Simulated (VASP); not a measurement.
Here is a VASP 6.6.1 calculation.

File INCAR:

```
SYSTEM = Hg3AsP
  PREC = Accurate
  ENCUT = 500
  EDIFF = 1E-6
  ISMEAR = 0
  SIGMA = 0.05
  LREAL = .False.
  LASPH = .True.
  NELM = 120
  ALGO = Normal
  ISIF = 2
  LWAVE = .False.
  LCHARG = .False.
  GGA = PE
  NBANDS = 31
  GGA_COMPAT = .False.
```

Contents of KPOINTS:

```
Automatic mesh
0
Gamma
  4 4 4
  0 0 0
```

File POSCAR:

```
Hg3AsP
1.0
    5.8981695023      0.0000000000      0.0000000000
    0.0000000000      5.8981695023      0.0000000000
    0.0000000000      0.0000000000      5.8981695023
P As Hg
1 1 3
Direct
    0.0000000000      0.0000000000      0.0000000000
    0.5000000000      0.5000000000      0.5000000000
    0.5000000000      0.5000000000      0.0000000000
    0.5000000000      0.0000000000      0.5000000000
    0.0000000000      0.5000000000      0.5000000000
```

Potentials or basis: VASP PAW PBE potentials, release 64 (P, As, Hg).

Run with:

```bash
$ cat potpaw_PBE.64/P/POTCAR potpaw_PBE.64/As/POTCAR potpaw_PBE.64/Hg/POTCAR > POTCAR
$ mpirun -np 1 vasp_std > vasp.out
```

(1) Predict the band gap on the k mesh.

(2) What does it give for the pressure?

Results:

(1) zero (bands 23 and 24 overlap by 0.06 eV).

(2) -4.2 GPa.

Caveat: the cell stands under tension; spin-orbit coupling is left out, which moves the levels of the heavy elements.

The PBE single point behind this (5 atoms in its input) took 72 s (wall time) on one MPI rank of Intel Xeon (Emerald Rapids). The host was shared with other jobs, which can slow a run.
